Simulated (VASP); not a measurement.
# TaN (P-62m) in VASP: single point with LDA

Aim: the single point of TaN with LDA.

All numbers are computed with VASP 6.6.1; they aren't measurements. Logs are shortened: lines on timing, memory, paths and dates and some standing lists are left out, and cuts for length are marked.

## (1) The cell of the first run

It takes space group P-62m (No. 189, hexagonal). Conventional cell: a = 5.149 Å, b = 5.149 Å, c = 2.876 Å, α = 90.00°, β = 90.00°, γ = 120.00°. Within 2.7 Å of Ta (site symmetry -62m) lie 3 N at 2.03 Å. Within 3.0 Å of Ta (site symmetry -6) lie 6 N at 2.14 Å and 5 Ta at 2.88 to 2.97 Å. Within 2.9 Å of N (site symmetry m2m) lie 5 Ta at 2.03 to 2.14 Å and 6 N at 2.74 to 2.88 Å.

## (2) Single point, LDA

Contents of INCAR:

```
PREC = Accurate
ENCUT = 700
EDIFF = 1E-6
ISMEAR = -1
SIGMA = 0.15
LREAL = False
LASPH = True
NELM = 120
ALGO = Normal
ISIF = 2
LWAVE = False
LCHARG = False
NBANDS = 36
GGA_COMPAT = False
```

Contents of KPOINTS:

```
regular mesh
0
Gamma
  12 12 18
```

Contents of POSCAR:

```
TaN
1.0
    5.1489486535      0.0000000000      0.0000000000
   -2.5744743267      4.4591203367      0.0000000000
    0.0000000000      0.0000000000      2.8755558760
Ta N
3 3
Direct
    0.0000000000      0.0000000000      0.0000000000
    0.3333333333      0.6666666667      0.5000000000
    0.6666666667      0.3333333333      0.5000000000
    0.3934010919      0.0000000000      0.0000000000
    0.6065989081      0.6065989081      0.0000000000
    0.0000000000      0.3934010919      0.0000000000
```

Potentials or basis: VASP PAW LDA potentials, release 64 (Ta_sv_GW, N).

Started as:

```
> cat potpaw_LDA.64/Ta_sv_GW/POTCAR potpaw_LDA.64/N/POTCAR > POTCAR
> mpirun -np 1 vasp_std > vasp.out
```

OUTCAR:

```text
PREC = Accurate
   ENCUT = 700
   EDIFF = 1E-6
   ISMEAR = -1
   LREAL = False
   LASPH = True
   NELM = 120
   ISIF = 2

 ion  position               nearest neighbor table
   1  0.000  0.000  0.000-   6 2.03   4 2.03   5 2.03   3 3.30   2 3.30   2 3.30   3 3.30   2 3.30
                             2 3.30   3 3.30   3 3.30   3 3.30   3 3.30   2 3.30   2 3.30
   2  0.333  0.667  0.500-   4 2.14   4 2.14   6 2.14   6 2.14   5 2.14   5 2.14   3 2.97   3 2.97
                             3 2.97   1 3.30   1 3.30   1 3.30   1 3.30   1 3.30   1 3.30
   3  0.667  0.333  0.500-   6 2.14   6 2.14   4 2.14   4 2.14   5 2.14   5 2.14   2 2.97   2 2.97
                             2 2.97   1 3.30   1 3.30   1 3.30   1 3.30   1 3.30   1 3.30
   4  0.393  0.000  0.000-   1 2.03   2 2.14   2 2.14   3 2.14   3 2.14
   5  0.607  0.607  0.000-   1 2.03   3 2.14   3 2.14   2 2.14   2 2.14
   6  0.000  0.393  0.000-   1 2.03   3 2.14   3 2.14   2 2.14   2 2.14

  LATTYP: Found a hexagonal cell.
 ALAT       =     5.1489486535
 C/A-ratio  =     0.5584743740

  Lattice vectors:

 A1 = (   5.1489486535,   0.0000000000,   0.0000000000)
 A2 = (  -2.5744743267,   4.4591203367,   0.0000000000)
 A3 = (   0.0000000000,   0.0000000000,   2.8755558760)

Analysis of symmetry for initial positions (statically):
=====================================================================
 Subroutine PRICEL returns:
 Original cell was already a primitive cell.

 Routine SETGRP: Setting up the symmetry group for a
 hexagonal supercell.

 Subroutine GETGRP returns: Found 12 space group operations
 (whereof 12 operations were pure point group operations)
 out of a pool of 24 trial point group operations.

The static configuration has the point symmetry D_3h.

Analysis of symmetry for dynamics (positions and initial velocities):
=====================================================================
 Subroutine PRICEL returns:
 Original cell was already a primitive cell.

 Routine SETGRP: Setting up the symmetry group for a
 hexagonal supercell.

 Subroutine GETGRP returns: Found 12 space group operations
 (whereof 12 operations were pure point group operations)
 out of a pool of 24 trial point group operations.

The dynamic configuration has the point symmetry D_3h.

 Subroutine INISYM returns: Found 12 space group operations
 (whereof 12 operations are pure point group operations),
 and found     1 'primitive' translations

----------------------------------------------------------------------------------------

                                     Primitive cell

  volume of cell :      66.0221

  direct lattice vectors                    reciprocal lattice vectors
     5.148948653  0.000000000  0.000000000     0.194214405  0.112129739  0.000000000
    -2.574474327  4.459120337  0.000000000     0.000000000  0.224259478  0.000000000
     0.000000000  0.000000000  2.875555876     0.000000000  0.000000000  0.347758848

  length of vectors
     5.148948653  5.148948653  2.875555876     0.224259478  0.224259478  0.347758848

  position of ions in fractional coordinates (direct lattice)
     0.000000000  0.000000000  0.000000000
     0.333333333  0.666666667  0.500000000
     0.666666667  0.333333333  0.500000000
     0.393401092  0.000000000  0.000000000
     0.606598908  0.606598908  0.000000000
     1.000000000  0.393401092  0.000000000

  ion indices of the primitive-cell ions
   primitive index   ion index
                 1           1
                 2           2
                 3           3
                 4           4
                 5           5
                 6           6

----------------------------------------------------------------------------------------

 KPOINTS: regular mesh

Automatic generation of k-mesh.
 Grid dimensions read from file:
 generate k-points for:   12   12   18

 Generating k-lattice:

  Cartesian coordinates                     Fractional coordinates (reciprocal lattice)
     0.016184534  0.009344145  0.000000000     0.083333333 -0.000000000  0.000000000
     0.000000000  0.018688290  0.000000000     0.000000000  0.083333333  0.000000000
     0.000000000  0.000000000  0.019319936     0.000000000  0.000000000  0.055555556

  Length of vectors
     0.018688290  0.018688290  0.019319936

  Shift w.r.t. Gamma in fractional coordinates (k-lattice)
     0.000000000  0.000000000  0.000000000

 Subroutine IBZKPT returns following result:
 ===========================================

 Found    190 irreducible k-points:

 Following reciprocal coordinates:
            Coordinates               Weight
  0.000000  0.000000  0.000000      1.000000
  0.083333 -0.000000  0.000000      6.000000
  0.166667 -0.000000  0.000000      6.000000
  0.250000 -0.000000  0.000000      6.000000
  0.333333  0.000000  0.000000      6.000000
  0.416667 -0.000000  0.000000      6.000000
[... 16 lines left out ...]
  0.250000 -0.000000  0.055556     12.000000
  0.333333  0.000000  0.055556     12.000000
 [... further k-points ...]
   k-points           NKPTS =    190   k-points in BZ     NKDIM =    190   number of bands    NBANDS=     36
   number of dos      NEDOS =    301   number of ions     NIONS =      6
   total plane-waves  NPLWV =  64512
   dimension x,y,z NGX =    48 NGY =   48 NGZ =   28
   dimension x,y,z NGXF=    96 NGYF=   96 NGZF=   56
   ions per type =               3   3
   NGX,Y,Z   is equivalent  to a cutoff of  15.50, 15.50, 16.19 a.u.
   NGXF,Y,Z  is equivalent  to a cutoff of  31.00, 31.00, 32.38 a.u.
 SYSTEM =  unknown system
   PREC   = accura    normal or accurate (medium, high low for compatibility)
   ISTART =      0    job   : 0-new  1-cont  2-samecut
   ICHARG =      2    charge: 1-file 2-atom 10-const
   ISPIN  =      1    spin polarized calculation?
   LNONCOLLINEAR =      F non collinear calculations
   LSORBIT =      F    spin-orbit coupling
   LASPH  =      T    aspherical Exc in radial PAW
   ENCUT  =  700.0 eV  51.45 Ry    7.17 a.u.  11.11 11.11  6.20*2*pi/ulx,y,z
   NELM   =    120;   NELMIN=  2; NELMDL= -5     # of ELM steps
   EDIFF  = 0.1E-05   stopping-criterion for ELM
   LREAL  =      F    real-space projection
   EDIFFG = 0.1E-04   stopping-criterion for IOM
   NSW    =      0    number of steps for IOM
   IBRION =     -1    ionic relax: 0-MD 1-quasi-New 2-CG
   NFREE  =      0    steps in history (QN), initial steepest desc. (CG)
   ISIF   =      2    stress and relaxation
   ISYM   =      2    0-nonsym 1-usesym 2-fastsym
   POTIM  = 0.5000    time-step for ionic-motion
   TEBEG  =    0.0;   TEEND  =   0.0 temperature during run
   PSTRESS=    0.0 pullay stress
   NELECT =      54.0000    total number of electrons
   NUPDOWN=      -1.0000    fix difference up-down
   EMIN   =  10.00;   EMAX   =-10.00  energy-range for DOS
   EFERMI =   0.00;   METHOD = LEGACY
   ISMEAR =    -1;   SIGMA  =   0.15  broadening in eV -4-tet -1-fermi 0-gaus
   EFERMI_NEDOS =   21; number of points for ismear=-14 and -15
   IALGO  =     38    algorithm
   IMIX   =      4    mixing-type and parameters
     AMIX     =   0.40;   BMIX     =  1.00
     AMIX_MAG =   1.60;   BMIX_MAG =  1.00
  volume/ion in A,a.u.               =      11.00        74.26
  Fermi-wavevector in a.u.,A,eV,Ry     =   1.531004  2.893177 31.891678  2.343972
  Thomas-Fermi vector in A             =   2.638408
   LORBIT       =      0    0 simple, 1 ext, 2 COOP (PROOUT), +10 PAW based schemes
   GGA     = CA    functional components
   LHFCALC =     F    Hartree Fock is set to
   AEXX    =    0.0000 exact exchange contribution
   IVDW    =     0    specifies the selected vdW correction
   LEPSILON=     F    determine dielectric tensor
   LRPA    =     F    only Hartree local field effects (RPA)
 non-spin polarized calculation
  energy-cutoff  :      700.00
  volume of cell :       66.02
 maximum number of plane-waves:      2810
 NGX is ok and might be reduce to    48

 number of electron      53.9999996 magnetization

 Free energy of the ion-electron system (eV)
  ---------------------------------------------------
  ext. energy  EPLUGINS =         0.00000000
  ---------------------------------------------------
  free energy    TOTEN  =       -81.71706355 eV

  energy without entropy =      -81.66695032  energy(sigma->0) =      -81.69200694

 E-fermi :  12.4658     XC(G=0): -13.7886

 val. band max:       12.4626598713   @ k =   0.1667  -0.0000   0.2222
 cond. band min:      12.4811161283   @ k =   0.1667  -0.0000   0.3333
 fundamental gap:      0.0184562570
 Fermi energy:        12.4657692457

 k-point     1 :       0.0000    0.0000    0.0000
  band No.  band energies     occupation
      1     -56.4842      2.00000
      2     -56.4315      2.00000
      3     -55.8604      2.00000
      4     -23.5545      2.00000
      5     -23.5545      2.00000
      6     -23.1727      2.00000
[... 28 lines left out ...]
     35      15.7482      0.00000
     36      15.7482      0.00000

 k-point     2 :       0.0833   -0.0000    0.0000
  band No.  band energies     occupation
      1     -56.4835      2.00000
      2     -56.4323      2.00000
      3     -55.8604      2.00000
      4     -23.5624      2.00000
      5     -23.5539      2.00000
      6     -23.1629      2.00000
[... 28 lines left out ...]
     35      15.7225      0.00000
     36      15.8047      0.00000

 k-point     3 :       0.1667   -0.0000    0.0000
  band No.  band energies     occupation
      1     -56.4811      2.00000
      2     -56.4346      2.00000
      3     -55.8605      2.00000
      4     -23.5824      2.00000
      5     -23.5484      2.00000
      6     -23.1426      2.00000
[... 28 lines left out ...]
     35      15.7720      0.00000
     36      15.9612      0.00000

 k-point     4 :       0.2500   -0.0000    0.0000
  band No.  band energies     occupation
      1     -56.4774      2.00000
      2     -56.4382      2.00000
      3     -55.8606      2.00000
      4     -23.6067      2.00000
      5     -23.5306      2.00000
      6     -23.1338      2.00000
[... 28 lines left out ...]
     35      16.1845      0.00000
     36      16.3618      0.00000

 k-point     5 :       0.3333    0.0000    0.0000
  band No.  band energies     occupation
      1     -56.4730      2.00000
      2     -56.4426      2.00000
      3     -55.8608      2.00000
      4     -23.6284      2.00000
      5     -23.4975      2.00000
      6     -23.1567      2.00000
[... 655 lines left out ...]
 k-point    22 :       0.1667   -0.0000    0.0556
  band No.  band energies     occupation
      1     -56.4795      2.00000
      2     -56.4330      2.00000
      3     -55.8591      2.00000
      4     -23.5767      2.00000
      5     -23.5429      2.00000
      6     -23.1382      2.00000
[... 28 lines left out ...]
     35      15.8306      0.00000
     36      15.9338      0.00000

 k-point    23 :       0.2500   -0.0000    0.0556
  band No.  band energies     occupation
      1     -56.4758      2.00000
      2     -56.4366      2.00000
      3     -55.8592      2.00000
      4     -23.6007      2.00000
      5     -23.5252      2.00000
      6     -23.1301      2.00000
[... 28 lines left out ...]
     35      16.1185      0.00000
     36      16.4354      0.00000

 k-point    24 :       0.3333    0.0000    0.0556
  band No.  band energies     occupation
      1     -56.4713      2.00000
      2     -56.4410      2.00000
      3     -55.8594      2.00000
      4     -23.6221      2.00000
      5     -23.4923      2.00000
      6     -23.1533      2.00000
[... 28 lines left out ...]
     35      16.3302      0.00000
     36      16.5073      0.00000

 [... further k-points ...]

------------------------ aborting loop because EDIFF is reached ----------------------------------------

  FORCE on cell =-STRESS in cart. coord.  units (eV):
  Direction    XX          YY          ZZ          XY          YZ          ZX
  --------------------------------------------------------------------------------------
  -------------------------------------------------------------------------------------
  Total        0.4692720      0.4692720      0.4792573      0.0000000     -0.0000000      0.0000000
  in kB       11.3879538     11.3879538     11.6302685      0.0000000     -0.0000000      0.0000000
  external PRESSURE =      11.4687253 kB  Pullay stress =       0.0000000 kB

 VOLUME and BASIS-vectors are now :
 -----------------------------------------------------------------------------
  energy-cutoff  :      700.00
  volume of cell :       66.02
      direct lattice vectors                 reciprocal lattice vectors
     5.148948653  0.000000000  0.000000000     0.194214405  0.112129739  0.000000000
    -2.574474327  4.459120337  0.000000000     0.000000000  0.224259478  0.000000000
     0.000000000  0.000000000  2.875555876     0.000000000  0.000000000  0.347758848

 POSITION                                       TOTAL-FORCE (eV/Angst)
 -----------------------------------------------------------------------------------
      0.00000      0.00000      0.00000        -0.000000     -0.000000      0.000000
     -0.00000      2.97275      1.43778        -0.000000     -0.000000      0.000000
      2.57447      1.48637      1.43778        -0.000000      0.000000      0.000000
      2.02560      0.00000      0.00000         0.009491     -0.000000      0.000000
      1.56167      2.70490      0.00000        -0.004746     -0.008220      0.000000
     -1.01280      1.75422      0.00000        -0.004746      0.008220      0.000000
 -----------------------------------------------------------------------------------
    total drift:                               -0.000000     -0.000000      0.000000

  FREE ENERGIE OF THE ION-ELECTRON SYSTEM (eV)
  ---------------------------------------------------
  free  energy   TOTEN  =       -81.7170635515 eV

  energy  without entropy=      -81.6669503212  energy(sigma->0) =      -81.69200694
```

Run time: 9.1 min. Hardware: 1 thread of Intel Xeon Platinum 8488C (Sapphire Rapids), shared host; peak memory 0.63 GiB.

What came out:

```
Free energy            : -81.7171 eV
Pressure               : 1.1 GPa
Largest force          : 0.009 eV/Å
Band gap on the k mesh : zero (bands 27 and 28 overlap by 3.33 eV)
```

Forces in eV/Å, atoms in the order of the input:
```
Ta   0.000  0.000  0.000
Ta   0.000  0.000  0.000
Ta   0.000  0.000  0.000
N    0.009  0.000  0.000
N   -0.005 -0.008  0.000
N   -0.005  0.008  0.000
```

Levels at points of the mesh, in eV from the Fermi level:
```tsv
k point	band 25	band 26	band 27	band 28	band 29	band 30
(0.00, 0.00, 0.00)	-3.33	-1.98	-0.97	-0.97	0.58	0.58
(0.50, 0.00, 0.00)	-3.95	-2.89	-2.73	1.28	1.84	1.96
(0.00, 0.00, 0.50)	-2.95	-2.95	1.95	1.95	2.13	2.26
(0.50, 0.00, 0.50)	-3.35	-1.93	-1.02	0.51	1.42	3.36
```

Caveat: spin-orbit coupling is left out, which moves the levels of the heavy elements.
